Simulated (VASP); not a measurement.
## BaZrS3: single point with PBEsol

BaZrS3:

```xyz
20
Lattice="7.0610 0.0000 0.0000 0.0000 9.9770 0.0000 0.0000 0.0000 7.0140" Properties=species:S:1:pos:R:3 pbc="T T T"
Ba    0.3533    2.4943    0.0722
Ba    3.1772    7.4828    3.5792
Ba    3.8838    2.4943    3.4348
Ba    6.7077    7.4828    6.9418
Zr    0.0000    0.0000    3.5070
Zr    3.5305    0.0000    0.0000
Zr    3.5305    4.9885    0.0000
Zr    0.0000    4.9885    3.5070
S     7.0198    2.4943    3.9616
S     3.5717    7.4828    0.4546
S     3.4893    2.4943    6.5594
S     0.0412    7.4828    3.0524
S     1.4829    9.6378    5.5373
S     2.0476    0.3392    2.0303
S     5.0134    5.3277    4.9837
S     5.5781    4.6493    1.4767
S     5.5781    0.3392    1.4767
S     5.0134    9.6378    4.9837
S     2.0476    4.6493    2.0303
S     1.4829    5.3277    5.5373
```

| Property | Result |
| --- | --- |
| Program | VASP 6.6.1 |
| Task | single point |
| Functional | PBEsol |
| Potentials or basis | VASP PAW PBE potentials, release 64 (Ba_sv, Zr_sv, S) |
| Cutoff | 500 eV |
| k mesh | 4 × 4 × 4 |
| Occupations | gaussian, width 0.01 eV |
| Spin | no spin polarisation |

The pressure is -0.9 GPa. The largest force is 0.042 eV/Å and the band gap on the k mesh is 0.92 eV.

Forces in eV/Å, atoms in the order of the input:
```
Ba  -0.014  0.000  0.003
Ba   0.014  0.000  0.003
Ba  -0.014  0.000 -0.003
Ba   0.014  0.000 -0.003
Zr   0.000  0.000  0.000
Zr   0.000  0.000  0.000
Zr   0.000  0.000  0.000
Zr   0.000  0.000  0.000
S    0.032  0.000 -0.026
S   -0.032  0.000 -0.026
S    0.032  0.000  0.026
S   -0.032  0.000  0.026
S    0.020  0.022 -0.011
S   -0.020 -0.022 -0.011
S    0.020 -0.022  0.011
S   -0.020  0.022  0.011
S   -0.020 -0.022  0.011
S    0.020  0.022  0.011
S   -0.020  0.022 -0.011
S    0.020 -0.022 -0.011
```

Stress tensor (GPa, compression positive):
```
-0.46  0.00  0.00
 0.00 -1.12  0.00
 0.00  0.00 -1.14
```

Levels at points of the mesh, in eV from the valence-band top:
| k point | band 78 | band 79 | band 80 | band 81 | band 82 | band 83 |
| --- | --- | --- | --- | --- | --- | --- |
| (0.00, 0.00, 0.00) | -0.10 | -0.05 | 0.00 | 0.92 | 1.01 | 1.08 |
| (0.50, 0.00, 0.00) | -0.59 | -0.29 | -0.29 | 1.98 | 1.98 | 2.14 |
| (0.00, 0.50, 0.00) | -0.27 | -0.26 | -0.26 | 1.11 | 1.11 | 1.99 |
| (0.50, 0.50, 0.00) | -0.39 | -0.39 | -0.39 | 2.34 | 2.34 | 2.34 |
| (0.00, 0.00, 0.50) | -0.52 | -0.32 | -0.32 | 2.04 | 2.04 | 2.13 |
| (0.50, 0.00, 0.50) | -0.40 | -0.11 | -0.11 | 1.05 | 1.05 | 2.46 |
| (0.00, 0.50, 0.50) | -0.42 | -0.32 | -0.32 | 2.28 | 2.28 | 2.32 |
| (0.50, 0.50, 0.50) | -0.42 | -0.42 | -0.42 | 2.12 | 2.12 | 2.12 |

It took 17 min on 4 MPI ranks on AMD EPYC 7R43 64-Core Processor (Zen 3), on a shared host, peak memory 1.1 GiB a rank.

Caveat: the PAW data sets were made with another functional, which shifts forces and pressure a little; spin-orbit coupling is left out, which moves the levels of the heavy elements. A k mesh can miss the band edges.
